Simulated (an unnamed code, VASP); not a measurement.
## Two plane-wave programs on Pd3PtSe4

```xyz
16
Lattice="6.8347 -0.0006 -0.0085 -0.0006 6.8489 0.0061 -0.0091 0.0065 7.0282" Properties=species:S:1:pos:R:3 pbc="T T T"
Pd    1.7648    3.6490    3.5161
Pd    5.0544    3.2088    3.5111
Pd    3.6395    5.0747   -0.0024
Pd    3.1965    1.7742   -0.0021
Pd   -0.0095    0.0059    5.2641
Pd    0.0032    0.0020    1.7644
Pt   -0.0002    3.4218    0.0033
Pt    3.4125    0.0033    3.5098
Se    1.2998    2.1215    5.4265
Se    1.3146    2.1173    1.6056
Se    5.5251    4.7316    1.5975
Se    5.5118    4.7371    5.4226
Se    2.1141    5.5317    1.9124
Se    2.1029    5.5374    5.1153
Se    4.7098    1.3228    5.1128
Se    4.7232    1.3172    1.9107
```

Change from the starting cell: cell x1, atoms moved at random (sigma 0.05 Å) and cell strained at random (1.5 %), then relaxed without symmetry.

Alike in both runs: functional PBE; k mesh 4 × 4 × 4; occupations gaussian, width 0.2 eV; no spin polarisation.

The unnamed code relaxed the structure, and its values are those at the end. VASP's run is a single point on that final structure, the one shown.

```csv
,VASP,unnamed code
version,VASP 6.6.1,unnamed code
potentials or method,"VASP PAW PBE potentials, release 64 (Pd, Pt, Se)","scalar-relativistic, plane waves, PAW"
plane-wave cutoff (eV),500,420
valence electrons in the cell,128,272
```

|  | VASP | unnamed code | unnamed code less VASP |
| --- | --- | --- | --- |
| gap on the k mesh at the Fermi level (eV) | none | none | - |
| pressure (GPa) | 0.0 | 0.0 | -0.04 |
| rms of the force components (eV/Å) | 0.011 | 0.011 | +0.0006 |

A gap of «none» marks a metal or a gap that the smearing closes. VASP's potentials hold 128 valence electrons a cell and the unnamed code's 272, so a difference there can come from the potentials and not from the codes.

Spin-orbit coupling is off throughout.

Time and hardware:

- unnamed code: 5.8 min of wall time on 1 thread of an AMD EPYC 9R45 (Zen 5), started by `dft run input.yaml --threads 1 --pin off --max-ram 2560MiB --backend cpu --events-out ev --progress --plain --runs-dir out`.

Each run was timed once on a shared host, so it is rough. The unnamed code's time covers its whole relaxation, of 4 steps. The unnamed code was a development build. These times show the scale of the cost.
